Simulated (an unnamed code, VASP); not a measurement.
## Two plane-wave programs on Si2Ni

```
Si Ni
1.0
     3.53320    0.00000    0.00000
     0.00000    3.53320    0.00000
     0.00000    0.00000    6.21921
Si Ni
4 2
Direct
  0.00000 0.00000 0.00000
  0.50000 0.50000 0.00000
  0.00000 0.50000 0.38023
  0.50000 0.00000 0.61977
  0.00000 0.50000 0.75161
  0.50000 0.00000 0.24839
```

Alike in both runs: functional PBE; k mesh 10 × 10 × 6; occupations gaussian, width 0.1 eV; no spin polarisation.

The unnamed code relaxed the structure, and its values are those at the end. VASP's run is a single point on that final structure, the one shown.

|  | VASP | unnamed code |
| --- | --- | --- |
| version | VASP 6.6.1 | unnamed code |
| potentials or method | VASP PAW PBE potentials, release 64 (Si, Ni) | scalar-relativistic, plane waves, PAW |
| plane-wave cutoff (eV) | 520 | 420 |
| valence electrons in the cell | 36 | 52 |

The unnamed code gave:

```
gap on the k mesh at the Fermi level (eV) : none
pressure (GPa)                            : 0.0
rms of the force components (eV/Å)        : 0.001
```

Task: Which values does VASP return?

Result: gap on the k mesh at the Fermi level (eV): none; pressure (GPa): 0.0; rms of the force components (eV/Å): 0.006.

A gap of «none» marks a metal or a gap that the smearing closes. VASP's potentials hold 36 valence electrons a cell and the unnamed code's 52, so a difference there can come from the potentials and not from the codes.

How long it took:

- unnamed code: 68 s of wall time on 1 thread of an Arm Neoverse V1, started by `dft run input.yaml --threads 1 --pin off --max-ram 2560MiB --backend cpu --events-out ev --progress --plain --runs-dir out`.

Each time is that of a single run on a shared host, so it is rough. The unnamed code's time covers its whole relaxation, of 5 steps. The unnamed code was a development build. These times show the scale of the cost.
